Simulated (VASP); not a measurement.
Runs of VASP 6.6.1 on P. The structure is that of space group Imma (No. 74), or close to it. The cells are those of the table. 

| cell | gap on the mesh (eV) | pressure (GPa) | largest force (eV/Å) |
| --- | --- | --- | --- |
| a = 3.552 Å, angles 128.3, 99.1, 102.9°, 2 atoms | none | (a) | 0.89 |
| a = 3.547 Å, angles 124.0, 91.5, 114.4°, 2 atoms | none | -0.3 | 0.14 |
| a = 3.637 Å, angles 119.9, 83.7, 127.7°, 2 atoms | none | -1.4 | 1.03 |
| a = 3.566 Å, angles 122.5, 88.7, 119.0°, 2 atoms | none | -1.2 | 0.60 |

Alike in all rows: task single point; level PBEsol; potentials or basis VASP PAW PBE potentials, release 64 (P); no spin polarisation; k mesh 20 × 20 × 20; cutoff (eV) 520; smearing gaussian 0.15 eV.

Task: Fill in the values left out.

Result: (a) 0.9.

Caveats: the PAW data sets were made with another functional, which shifts forces and pressure a little; the stress differs along the axes, from -13 to 9 GPa (at least some runs); the stress differs along the axes, from -4 to 3 GPa (at least some runs); the stress differs along the axes, from -18 to 18 GPa (at least some runs); the stress differs along the axes, from -6 to 3 GPa (at least some runs).

A gap of «none» marks levels without a gap at the run's occupations.

Time and hardware: 4 timed runs behind this (PBEsol single point; inputs of 2 atoms) took 2.9 to 3.3 min of wall time each, on one MPI rank of AMD EPYC 9R45 (Zen 5). Launch command: `mpirun -np 1 vasp_std > vasp.out`. The hosts were shared with other jobs.
